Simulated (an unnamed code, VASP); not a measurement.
# Two plane-wave programs on InP3

```
In P
1.0
    -2.07143    2.07143    4.62709
     2.07143   -2.07143    4.62709
     2.07143    2.07143   -4.62709
In P
1 3
Direct
  0.00000 0.00000 0.00000
  0.50000 0.50000 0.00000
  0.25000 0.75000 0.50000
  0.75000 0.25000 0.50000
```

Alike in both runs: task relaxation of cell and atoms; functional PBE; k mesh 6 × 6 × 6; occupations gaussian, width 0.1 eV; no spin polarisation.

|  | VASP | unnamed code |
| --- | --- | --- |
| version | VASP 6.6.1 | unnamed code |
| potentials or method | VASP PAW PBE potentials, release 64 (In_d, P), cutoff 600 eV | scalar-relativistic, plane waves, PAW |
| valence electrons in the cell | 28 | 28 |

The unnamed code gave:

```
gap on the k mesh at the Fermi level, each at its own relaxed structure (eV) : none
relaxed volume (Å³/atom)                                                     : 18.76
relaxed cell length with the largest relative difference (Å)                 : 6.191
```

Estimate VASP's values.

gap on the k mesh at the Fermi level, each at its own relaxed structure (eV): none; relaxed volume (Å³/atom): 18.85; relaxed cell length with the largest relative difference (Å): 6.207.

A gap of «none» marks a metal or a gap that the smearing closes.

Run times:

|  | VASP | unnamed code |
| --- | --- | --- |
| wall time | not given | 23 s |
| run on | 1 core | 1 thread |
| processor | AMD EPYC 7R13 (Zen 3) | Intel Xeon 6975P-C (Granite Rapids) |
| launch command | `mpirun -np 1 vasp_std > vasp.out` | `dft run input.yaml --threads 1 --pin off --max-ram 2560MiB --backend cpu --events-out ev --progress --plain --runs-dir out` |

Each time is that of a single run on a shared host, so it is rough. The unnamed code's time covers its whole relaxation, of 14 steps. The unnamed code was a development build. These times show the scale of the cost.
